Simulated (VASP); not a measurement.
# Si (R-3) in VASP: notebook, part 2 of 2

VASP 6.6.1. Earlier steps stand in the parts before.

**3. Single point, r2SCAN**

Input file POSCAR:

```
Si
1.0
    4.7155229201      2.7225084273      1.8887253248
   -4.7155229201      2.7225084273      1.8887253248
    0.0000000000     -5.4450168546      1.8887253248
Si
8
Direct
    0.0161492329      0.7141238566      0.5175808471
    0.9838507671      0.2858761434      0.4824191529
    0.7124214624      0.7124214624      0.7124214624
    0.2858761434      0.4824191529      0.9838507671
    0.4824191529      0.9838507671      0.2858761434
    0.7141238566      0.5175808471      0.0161492329
    0.2875785376      0.2875785376      0.2875785376
    0.5175808471      0.0161492329      0.7141238566
```

Input file INCAR.step1:

```
PREC = Accurate ; ENCUT = 520
ISMEAR = 0 ; SIGMA = 0.15
LREAL = False ; LASPH = True
NELM = 60 ; NBANDS = 26
GGA = PE ; ALGO = Normal
EDIFF = 1E-4 ; LWAVE = True
LCHARG = False ; KPAR = 4
```

Input file INCAR.step2:

```
PREC = Accurate ; ENCUT = 520
EDIFF = 1E-7 ; ISMEAR = 0
SIGMA = 0.15 ; LREAL = False
LASPH = True ; NELM = 60
ALGO = Normal ; ISIF = 2
LWAVE = False ; LCHARG = False
METAGGA = R2SCAN ; LMIXTAU = True
NBANDS = 26 ; ISTART = 1
KPAR = 4
```

Input file KPOINTS:

```
Automatic mesh
0
Gamma
  12 12 12
```

Potentials or basis: VASP PAW PBE potentials, release 64 (Si).

The run is started by

```
cat potpaw_PBE.64/Si/POTCAR > POTCAR
cp INCAR.step1 INCAR
mpirun -np 4 vasp_std > vasp.out
cp INCAR.step2 INCAR
mpirun -np 4 vasp_std > vasp.out
```

Run time: 7.9 min. Hardware: 4 MPI ranks of Intel Xeon 6975P-C (Granite Rapids), shared host; peak memory 0.88 GiB.

Results (log left out):

- Free energy: -68.6126 eV
- Pressure: -0.2 GPa
- Largest force: 0.008 eV/Å
- Band gap on the k mesh: zero (bands 16 and 17 overlap by 0.01 eV)

Forces in eV/Å, atoms in the order of the input:
```
Si   0.006  0.001 -0.006
Si  -0.006 -0.001  0.006
Si   0.000  0.000 -0.001
Si   0.002  0.005  0.006
Si   0.004 -0.004  0.006
Si  -0.002 -0.005 -0.006
Si   0.000  0.000  0.001
Si  -0.004  0.004 -0.006
```

Levels at points of the mesh, in eV from the Fermi level:
| k point | band 14 | band 15 | band 16 | band 17 | band 18 | band 19 |
| --- | --- | --- | --- | --- | --- | --- |
| (0.00, 0.00, 0.00) | -1.56 | -1.56 | -0.99 | 1.92 | 2.18 | 2.18 |
| (0.50, 0.00, 0.00) | -1.88 | -1.58 | -1.25 | 0.00 | 1.05 | 2.17 |
| (0.50, 0.50, 0.00) | -2.05 | -1.85 | -1.41 | 0.53 | 1.02 | 1.48 |
| (0.50, 0.50, 0.50) | -2.17 | 0.01 | 0.01 | 1.72 | 2.53 | 2.91 |

Caveat: semilocal functionals underestimate gaps, and a narrow one can read as zero; the PAW data sets were made with another functional, which shifts forces and pressure a little.

**4. Relaxation of cell and atoms, r2SCAN**

This run uses another cell than the first one, of 18.12 Å³/atom.

Input file POSCAR:

```
Si
1.0
    4.7132352766      2.7211876557      1.8839989006
   -4.7132352766      2.7211876557      1.8839989006
    0.0000000000     -5.4423753114      1.8839989006
Si
8
Direct
    0.0171024200      0.7149106100      0.5187605000
    0.9828975800      0.2850893900      0.4812395000
    0.7128451500      0.7128451500      0.7128451500
    0.2850893900      0.4812395000      0.9828975800
    0.4812395000      0.9828975800      0.2850893900
    0.7149106100      0.5187605000      0.0171024200
    0.2871548500      0.2871548500      0.2871548500
    0.5187605000      0.0171024200      0.7149106100
```

Input file INCAR.step1:

```
ALGO = Normal
EDIFF = 1E-4
ENCUT = 600
GGA = PE
ISMEAR = 0
KPAR = 4
LASPH = True
LCHARG = False
LREAL = False
LWAVE = True
NELM = 100
PREC = Accurate
SIGMA = 0.1
```

Input file INCAR.step2:

```
ALGO = Normal
EDIFF = 1E-6
EDIFFG = -0.005
ENCUT = 600
IBRION = 2
ISIF = 3
ISMEAR = 0
ISTART = 1
KPAR = 4
LASPH = True
LCHARG = False
LMIXTAU = True
LREAL = False
LWAVE = False
METAGGA = R2SCAN
NELM = 100
NSW = 100
PREC = Accurate
SIGMA = 0.1
```

Input file KPOINTS:

```
k-points
0
Gamma
  12 12 12
```

The run is started by

```
cat potpaw_PBE.64/Si/POTCAR > POTCAR
cp INCAR.step1 INCAR
mpirun -np 4 vasp_std > vasp.out
cp INCAR.step2 INCAR
mpirun -np 4 vasp_std > vasp.out
```

It took 23 min on 4 MPI ranks of Intel Xeon 6975P-C (Granite Rapids), shared host; peak memory 0.91 GiB.

The run converged. Its results:

| Quantity | Value |
| --- | --- |
| Free energy | -68.6112 eV |
| Relaxed volume | 18.14 Å³/atom |
| Relaxed cell | a = 5.758 Å, b = 5.758 Å, c = 5.758 Å, α = 109.81°, β = 109.81°, γ = 109.81° |
| Space group after relaxing (to 0.1 Å) | R-3 (No. 148) |
| Energy gained by relaxing | 0.0 meV/atom |
| Ionic steps | 8 |
| Pressure after relaxing | 0.0 GPa |
| Largest force after relaxing | 0.005 eV/Å |
| Band gap on the k mesh | zero (bands 16 and 17 overlap by 0.01 eV) |

Forces on the atoms (eV/Å):
```
Si   0.004  0.003  0.001
Si  -0.004 -0.003 -0.001
Si   0.000  0.000  0.004
Si   0.000  0.005 -0.001
Si   0.004 -0.002 -0.001
Si   0.000 -0.005  0.001
Si   0.000  0.000 -0.004
Si  -0.004  0.002  0.001
```

Step by step:
```
step  energy change (eV)  largest force (eV/Å)  pressure (GPa)  volume (Å³)
   1              0.0000                0.0164            0.04       144.98
   2             -0.0001                0.0155           -0.01       145.08
   3             -0.0001                0.0159           -0.01       145.09
   4             -0.0002                0.0122            0.00       145.10
   5             -0.0003                0.0156            0.02       145.12
   6             -0.0003                0.0073           -0.03       145.20
   7             -0.0004                0.0062           -0.05       145.23
   8             -0.0004                0.0050            0.03       145.13
```

Final structure:
```cif
data_structure
_symmetry_space_group_name_H-M 'P 1'
_symmetry_Int_Tables_number 1
_cell_length_a 5.7584
_cell_length_b 5.7584
_cell_length_c 5.7584
_cell_angle_alpha 109.808
_cell_angle_beta 109.808
_cell_angle_gamma 109.808
_cell_volume 145.13
loop_
_atom_site_label
_atom_site_type_symbol
_atom_site_fract_x
_atom_site_fract_y
_atom_site_fract_z
_atom_site_occupancy
Si1 Si 0.01606 0.71411 0.51749 1
Si2 Si 0.98394 0.28589 0.48251 1
Si3 Si 0.71247 0.71247 0.71247 1
Si4 Si 0.28589 0.48251 0.98394 1
Si5 Si 0.48251 0.98394 0.28589 1
Si6 Si 0.71411 0.51749 0.01606 1
Si7 Si 0.28753 0.28753 0.28753 1
Si8 Si 0.51749 0.01606 0.71411 1
```

Levels at points of the mesh, in eV from the Fermi level:
| k point | band 12 | band 13 | band 14 | band 15 | band 16 | band 17 | band 18 | band 19 | band 20 | band 21 |
| --- | --- | --- | --- | --- | --- | --- | --- | --- | --- | --- |
| (0.00, 0.00, 0.00) | -4.26 | -4.26 | -1.56 | -1.56 | -0.99 | 1.92 | 2.18 | 2.18 | 4.19 | 4.19 |
| (0.50, 0.00, 0.00) | -2.71 | -2.05 | -1.89 | -1.59 | -1.25 | 0.00 | 1.05 | 2.16 | 2.29 | 2.41 |
| (0.50, 0.50, 0.00) | -2.80 | -2.53 | -2.06 | -1.85 | -1.41 | 0.53 | 1.01 | 1.48 | 2.23 | 2.33 |
| (0.50, 0.50, 0.50) | -3.17 | -2.55 | -2.17 | 0.01 | 0.01 | 1.72 | 2.53 | 2.91 | 2.91 | 3.06 |

Caveat: semilocal functionals underestimate gaps, and a narrow one can read as zero; the PAW data sets were made with another functional, which shifts forces and pressure a little.

**5. Single point, r2SCAN**

Input file POSCAR:

```
Si
1.0
    4.7155229196      2.7225084270      1.8887253244
   -4.7155229196      2.7225084270      1.8887253244
    0.0000000000     -5.4450168540      1.8887253244
Si
8
Direct
    0.0161492331      0.7141238568      0.5175808473
    0.9838507669      0.2858761432      0.4824191527
    0.7124214625      0.7124214625      0.7124214625
    0.2858761432      0.4824191527      0.9838507669
    0.4824191527      0.9838507669      0.2858761432
    0.7141238568      0.5175808473      0.0161492331
    0.2875785375      0.2875785375      0.2875785375
    0.5175808473      0.0161492331      0.7141238568
```

Input file INCAR.step1:

```
  PREC = Accurate
  ENCUT = 520
  ISMEAR = 0
  SIGMA = 0.15
  LREAL = F
  LASPH = T
  NELM = 80
  NBANDS = 26
  GGA = PE
  ALGO = Normal
  EDIFF = 1E-4
  LWAVE = T
  LCHARG = F
```

Input file INCAR.step2:

```
  PREC = Accurate
  ENCUT = 520
  EDIFF = 1E-6
  ISMEAR = 0
  SIGMA = 0.15
  LREAL = F
  LASPH = T
  NELM = 80
  ALGO = Normal
  ISIF = 2
  LWAVE = F
  LCHARG = F
  METAGGA = R2SCAN
  LMIXTAU = T
  NBANDS = 26
  ISTART = 1
```

Input file KPOINTS:

```
Automatic mesh
0
Gamma
  6 6 6
```

The run is started by

```
cat potpaw_PBE.64/Si/POTCAR > POTCAR
cp INCAR.step1 INCAR
mpirun -np 1 vasp_std > vasp.out
cp INCAR.step2 INCAR
mpirun -np 1 vasp_std > vasp.out
```

Run time: 16 min. Hardware: 1 thread of AMD EPYC 7R43 (Zen 3), shared host; peak memory 0.36 GiB.

The run converged. Its results:

```
Free energy            : -68.6124 eV
Pressure               : -0.2 GPa
Largest force          : 0.005 eV/Å
Band gap on the k mesh : zero (filled and empty bands overlap)
```

Forces in eV/Å, atoms in the order of the input:
```
Si  -0.001  0.004 -0.003
Si   0.001 -0.004  0.003
Si   0.000  0.000 -0.001
Si  -0.004  0.001  0.003
Si   0.003  0.002  0.003
Si   0.004 -0.001 -0.003
Si   0.000  0.000  0.001
Si  -0.003 -0.002 -0.003
```

Levels at points of the mesh, in eV from the Fermi level:
```csv
k point,band 14,band 15,band 16,band 17,band 18,band 19
"(0.00, 0.00, 0.00)",-1.53,-1.53,-0.97,1.94,2.20,2.20
"(0.50, 0.00, 0.00)",-1.86,-1.56,-1.22,0.02,1.08,2.19
"(0.50, 0.50, 0.00)",-2.03,-1.83,-1.39,0.56,1.04,1.50
"(0.50, 0.50, 0.50)",-2.14,0.03,0.03,1.75,2.55,2.93
```

Caveat: semilocal functionals underestimate gaps, and a narrow one can read as zero; the PAW data sets were made with another functional, which shifts forces and pressure a little.

**6. The runs side by side**

| task | cell | k mesh | cutoff (eV) | smearing | gap on the mesh (eV) | pressure (GPa) | largest force (eV/Å) |
| --- | --- | --- | --- | --- | --- | --- | --- |
| single point | a = 5.763 Å, angles 109.8°, 8 atoms, atomic positions A | 12 × 12 × 12 | 520 | gaussian 0.1 eV | none | -0.2 | 0.01 |
| single point | a = 5.763 Å, angles 109.8°, 8 atoms, atomic positions A | 12 × 12 × 12 | 520 | gaussian 0.15 eV | none | -0.2 | 0.01 |
| relaxation of cell and atoms | relaxed from a = 5.759 Å, angles 109.8°, 8 atoms, atomic positions B | 12 × 12 × 12 | 600 | gaussian 0.1 eV | none | 0.0 | - |
| single point | a = 5.763 Å, angles 109.8°, 8 atoms, atomic positions A | 6 × 6 × 6 | 520 | gaussian 0.15 eV | none | -0.2 | 0.01 |

Alike in all rows: level r2SCAN; potentials or basis VASP PAW PBE potentials, release 64 (Si); no spin polarisation.

Caveats: semilocal functionals underestimate gaps, and a narrow one can read as zero; the PAW data sets were made with another functional, which shifts forces and pressure a little.

Absolute energies hang on the potentials; compare differences alone.
